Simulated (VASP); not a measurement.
# ZnO (P6_3mc) in VASP: a series of runs

Runs on ZnO. Level: LDA. Tasks: elastic constants.

All numbers are computed with VASP 6.6.1; they aren't measurements. Logs are shortened: lines on timing, memory, paths and dates and some standing lists are left out, and cuts for length are marked.

## Step 1: The cell of the first run

It takes space group P6_3mc (No. 186, hexagonal). The conventional cell has a = 3.187 Å, b = 3.187 Å, c = 5.152 Å, α = 90.00°, β = 90.00°, γ = 120.00°. Zn (site symmetry 3m) has 4 O at 1.94 to 1.95 Å within 2.6 Å. O (site symmetry 3m) has 4 Zn at 1.94 to 1.95 Å within 2.6 Å.

## Step 2: Elastic constants, LDA

Contents of INCAR:

```
SYSTEM = ZnO
  PREC = Accurate
  ENCUT = 600
  EDIFF = 1E-8
  ISMEAR = 0
  SIGMA = 0.01
  LREAL = .FALSE.
  LASPH = .TRUE.
  NELM = 80
  ALGO = Normal
  ISIF = 3
  LWAVE = .FALSE.
  LCHARG = .FALSE.
  IBRION = 6
  NFREE = 2
  POTIM = 0.015
  NSW = 1
```

Contents of KPOINTS:

```
Automatic mesh
0
G
  8 8 4
  0 0 0
```

Contents of POSCAR:

```
ZnO
1.0
    3.1871437907      0.0000000000      0.0000000000
   -1.5935718953      2.7601474882      0.0000000000
    0.0000000000      0.0000000000      5.1524394267
Zn O
2 2
Direct
    0.3333333333      0.6666666667      0.5002837912
    0.6666666667      0.3333333333      0.0002837912
    0.6666666667      0.3333333333      0.3787262088
    0.3333333333      0.6666666667      0.8787262088
```

Potentials or basis: VASP PAW LDA potentials, release 64 (Zn, O).

Started as:

```
> cat potpaw_LDA.64/Zn/POTCAR potpaw_LDA.64/O/POTCAR > POTCAR
> mpirun -np 1 vasp_std > vasp.out
```

OUTCAR:

```text
SYSTEM = ZnO
   PREC = Accurate
   ENCUT = 600
   EDIFF = 1E-8
   ISMEAR = 0
   LREAL = .FALSE.
   LASPH = .TRUE.
   NELM = 80
   ISIF = 3
   IBRION = 6
   NFREE = 2
   POTIM = 0.015
   NSW = 1

 ion  position               nearest neighbor table
   1  0.333  0.667  0.500-   3 1.94   3 1.94   3 1.94   4 1.95
   2  0.667  0.333  0.000-   4 1.94   4 1.94   4 1.94   3 1.95
   3  0.667  0.333  0.379-   1 1.94   1 1.94   1 1.94   2 1.95
   4  0.333  0.667  0.879-   2 1.94   2 1.94   2 1.94   1 1.95

  LATTYP: Found a hexagonal cell.
 ALAT       =     3.1871437907
 C/A-ratio  =     1.6166322466

  Lattice vectors:

 A1 = (   3.1871437907,   0.0000000000,   0.0000000000)
 A2 = (  -1.5935718953,   2.7601474882,   0.0000000000)
 A3 = (   0.0000000000,   0.0000000000,   5.1524394267)

Analysis of symmetry for initial positions (statically):
=====================================================================
 Subroutine PRICEL returns:
 Original cell was already a primitive cell.

 Routine SETGRP: Setting up the symmetry group for a
 hexagonal supercell.

 Subroutine GETGRP returns: Found 12 space group operations
 (whereof  6 operations were pure point group operations)
 out of a pool of 24 trial point group operations.

The static configuration has the point symmetry C_3v.
 The point group associated with its full space group is C_6v.

Analysis of symmetry for dynamics (positions and initial velocities):
=====================================================================
 Subroutine PRICEL returns:
 Original cell was already a primitive cell.

 Routine SETGRP: Setting up the symmetry group for a
 hexagonal supercell.

 Subroutine GETGRP returns: Found 12 space group operations
 (whereof  6 operations were pure point group operations)
 out of a pool of 24 trial point group operations.

The dynamic configuration has the point symmetry C_3v.
 The point group associated with its full space group is C_6v.

 Subroutine INISYM returns: Found 12 space group operations
 (whereof  6 operations are pure point group operations),
 and found     1 'primitive' translations

----------------------------------------------------------------------------------------

                                     Primitive cell

  volume of cell :      45.3259

  direct lattice vectors                    reciprocal lattice vectors
     3.187143791  0.000000000  0.000000000     0.313760554  0.181149740  0.000000000
    -1.593571895  2.760147488  0.000000000     0.000000000  0.362299480  0.000000000
     0.000000000  0.000000000  5.152439427     0.000000000  0.000000000  0.194082825

  length of vectors
     3.187143791  3.187143791  5.152439427     0.362299480  0.362299480  0.194082825

  position of ions in fractional coordinates (direct lattice)
     0.333333333  0.666666667  0.500283791
     0.666666667  0.333333333  0.000283791
     0.666666667  0.333333333  0.378726209
     0.333333333  0.666666667  0.878726209

  ion indices of the primitive-cell ions
   primitive index   ion index
                 1           1
                 2           2
[... 112 lines left out ...]
   NGX = 13   NGY = 13   NGZ = 21

--------------------------------------- Ionic step        1  -------------------------------------------

 number of electron      35.9999997 magnetization

 Free energy of the ion-electron system (eV)
  ---------------------------------------------------
  ext. energy  EPLUGINS =         0.00000000
  ---------------------------------------------------
  free energy    TOTEN  =       -21.16114595 eV

  energy without entropy =      -21.16114595  energy(sigma->0) =      -21.16114595

------------------------ aborting loop because EDIFF is reached ----------------------------------------

  FORCE on cell =-STRESS in cart. coord.  units (eV):
  Direction    XX          YY          ZZ          XY          YZ          ZX
  --------------------------------------------------------------------------------------
  -------------------------------------------------------------------------------------
  Total        0.3076914      0.3076914      0.3066743      0.0000000      0.0000000      0.0000000
  in kB       10.8762470     10.8762470     10.8402961      0.0000000      0.0000000      0.0000000
  external PRESSURE =      10.8642633 kB  Pullay stress =       0.0000000 kB
[... 95 lines left out ...]
  FREE ENERGIE OF THE ION-ELECTRON SYSTEM (eV)
  ---------------------------------------------------
  free  energy   TOTEN  =       -21.1463397213 eV

  energy  without entropy=      -21.1463397213  energy(sigma->0) =      -21.14633972

[... ionic steps 4 to 18 ...]

--------------------------------------- Ionic step       19  -------------------------------------------

 number of electron      35.9999996 magnetization

------------------------ aborting loop because EDIFF is reached ----------------------------------------
[... 71 lines left out ...]
--------------------------------------- Ionic step       21  -------------------------------------------

 number of electron      35.9999999 magnetization

 Free energy of the ion-electron system (eV)
  ---------------------------------------------------
  ext. energy  EPLUGINS =         0.00000000
  ---------------------------------------------------
  free energy    TOTEN  =       -21.15969601 eV

  energy without entropy =      -21.15969601  energy(sigma->0) =      -21.15969601

 E-fermi :   1.4814     XC(G=0): -11.7252

 val. band max:        1.3469869119   @ k =   0.0000   0.0000   0.0000
 cond. band min:       2.1576917332   @ k =   0.0000   0.0000   0.0000
 fundamental gap:      0.8107048213
 Fermi energy:         1.4813668415

 k-point     1 :       0.0000    0.0000    0.0000
  band No.  band energies     occupation
      1     -16.8745      2.00000
      2     -16.0297      2.00000
      3      -4.7873      2.00000
      4      -4.6748      2.00000
      5      -4.6748      2.00000
      6      -4.6585      2.00000
[... 589 lines left out ...]
     21      10.1226      0.00000
     22      10.1978      0.00000

 [... further k-points ...]
[... 5 lines left out ...]
  --------------------------------------------------------------------------------------
  -------------------------------------------------------------------------------------
  Total        0.2238162      0.2238162      0.4682833      0.0000000      0.0000000     -0.0000000
  in kB        7.9114364      7.9114364     16.5528377      0.0000000      0.0000000     -0.0000000
  external PRESSURE =      10.7919035 kB  Pullay stress =       0.0000000 kB
[... 19 lines left out ...]
  FREE ENERGIE OF THE ION-ELECTRON SYSTEM (eV)
  ---------------------------------------------------
  free  energy   TOTEN  =       -21.1596960075 eV

  energy  without entropy=      -21.1596960075  energy(sigma->0) =      -21.15969601

 INTERNAL STRAIN TENSORS FROM STRAINED CELLS
 ============================================

 INTERNAL STRAIN TENSOR FOR ION    1 for displacements in x,y,z  (eV/Angst):
          X           Y           Z          XY          YZ          ZX
  --------------------------------------------------------------------------------
  x    -0.00000     0.00000    -0.00000    -8.29045    -0.00000    -5.29248
  y    -8.32452     8.34941    -0.00000    -0.00004    -5.28905    -0.00001
  z    -5.38264    -5.39090    10.52096     0.00062    -0.00102     0.00004

 INTERNAL STRAIN TENSORS FROM DISPLACED ATOMS
 ============================================

 INTERNAL STRAIN TENSOR FOR ION    1 for displacements in x,y,z  (eV/Angst):
          X           Y           Z          XY          YZ          ZX
  --------------------------------------------------------------------------------
  x    -0.00000     0.00000     0.00000    -8.30204    -0.00000    -5.28947
  y    -8.30204     8.30204     0.00000     0.00000    -5.28947    -0.00000
  z    -5.33831    -5.33831    10.48969    -0.00000     0.00000     0.00000

 INTERNAL STRAIN TENSOR FOR ION    4 for displacements in x,y,z  (eV/Angst):
          X           Y           Z          XY          YZ          ZX
  --------------------------------------------------------------------------------
  x    -0.00000     0.00000     0.00000    -9.29250     0.00000     5.29511
  y    -9.29250     9.29250    -0.00000     0.00000     5.29511     0.00000
  z     5.40439     5.40439   -10.44251     0.00000     0.00000     0.00000

 Eigenvectors and eigenvalues of the dynamical matrix
 ----------------------------------------------------

   1 f  =   16.824427 THz   105.710990 2PiTHz  561.202461 cm-1    69.580206 meV
             X         Y         Z           dx          dy          dz
     -0.000000  1.840098  2.577682    -0.000000   -0.000000   -0.100744
      1.593572  0.920049  0.001462     0.000000    0.000000    0.100744
      1.593572  0.920049  1.951364     0.000000    0.000000   -0.699893
     -0.000000  1.840098  4.527584    -0.000000   -0.000000    0.699893
[... 71 lines left out ...]
  12 f/i=    0.002529 THz     0.015888 2PiTHz    0.084345 cm-1     0.010457 meV
             X         Y         Z           dx          dy          dz
     -0.000000  1.840098  2.577682     0.000000   -0.000000    0.633738
      1.593572  0.920049  0.001462     0.000000   -0.000000    0.633738
      1.593572  0.920049  1.951364     0.000000   -0.000000    0.313649
     -0.000000  1.840098  4.527584     0.000000   -0.000000    0.313649

--------------------------------------------------------------------------------------------------------

 ELASTIC MODULI CONTR FROM IONIC RELAXATION (kBar)
 Direction    XX          YY          ZZ          XY          YZ          ZX
 --------------------------------------------------------------------------------
 XX        -876.7217    340.8480    522.0774     -0.0000      0.0000      0.0000
 YY         340.8480   -876.7217    522.0774     -0.0000     -0.0000     -0.0000
 ZZ         522.0774    522.0774  -1017.2728      0.0000     -0.0000     -0.0000
 XY          -0.0000     -0.0000      0.0000   -608.7848     -0.0000      0.0000
 YZ           0.0000     -0.0000     -0.0000     -0.0000   -237.4948     -0.0000
 ZX           0.0000     -0.0000     -0.0000      0.0000     -0.0000   -237.4947
 --------------------------------------------------------------------------------

 TOTAL ELASTIC MODULI (kBar)
 Direction    XX          YY          ZZ          XY          YZ          ZX
 --------------------------------------------------------------------------------
 XX        2221.1591   1428.8436   1282.7309      0.0000      0.0000      0.0000
 YY        1428.8436   2221.1591   1282.7309      0.0000     -0.0000     -0.0000
 ZZ        1282.7309   1282.7309   2409.2501      0.0000     -0.0000     -0.0000
 XY           0.0000      0.0000      0.0000    396.1578     -0.0000      0.0000
 YZ           0.0000     -0.0000     -0.0000     -0.0000    364.5456      0.0000
 ZX           0.0000     -0.0000     -0.0000      0.0000      0.0000    364.5456
 --------------------------------------------------------------------------------
```

Wall time 23 min (1 thread of AMD EPYC 7R43 (Zen 3), shared host); peak memory 0.28 GiB.

What came out:

```
Voigt bulk modulus                                      : 166 GPa
Highest phonon frequency at Γ, LO-TO splitting left out : 561 cm⁻¹
```

Phonon frequencies in cm⁻¹ (negative: imaginary):
```csv
q point,frequencies
"(0.000, 0.000, 0.000)",0 0 0 88 88 264 401 420 420 453 453 561
```

Elastic tensor in Voigt notation (GPa, in the Cartesian axes of the cell as first typed):
```
223 144 129   0   0   0
144 223 129   0   0   0
129 129 242   0   0   0
  0   0   0  36   0   0
  0   0   0   0  36   0
  0   0   0   0   0  40
```

Clamped-ion elastic tensor (GPa):
```
311 110  77   0   0   0
110 311  77   0   0   0
 77  77 344   0   0   0
  0   0   0  60   0   0
  0   0   0   0  60   0
  0   0   0   0   0 100
```

Pressure term: the cell is under a pressure of 1.1 GPa, the mean of the first three numbers on OUTCAR's first "in kB" line. VASP's IBRION = 6 tables leave the pressure out of the nine constants of the upper-left block (C11, C12, …, C33). This is a convention, and it matters only for a stressed cell: the moduli and the test of stability need the slopes of stress against strain, which include it. So 1.1 GPa was added to those nine, and the others, such as C44, are unchanged. That makes C11 223 GPa in place of 222, and the Voigt bulk modulus 166 GPa in place of 165. The table in the OUTCAR excerpt is as VASP printed it.

Caveat: the cell is under stress, which shifts elastic constants.

(Part 1 of 2 ends here.)
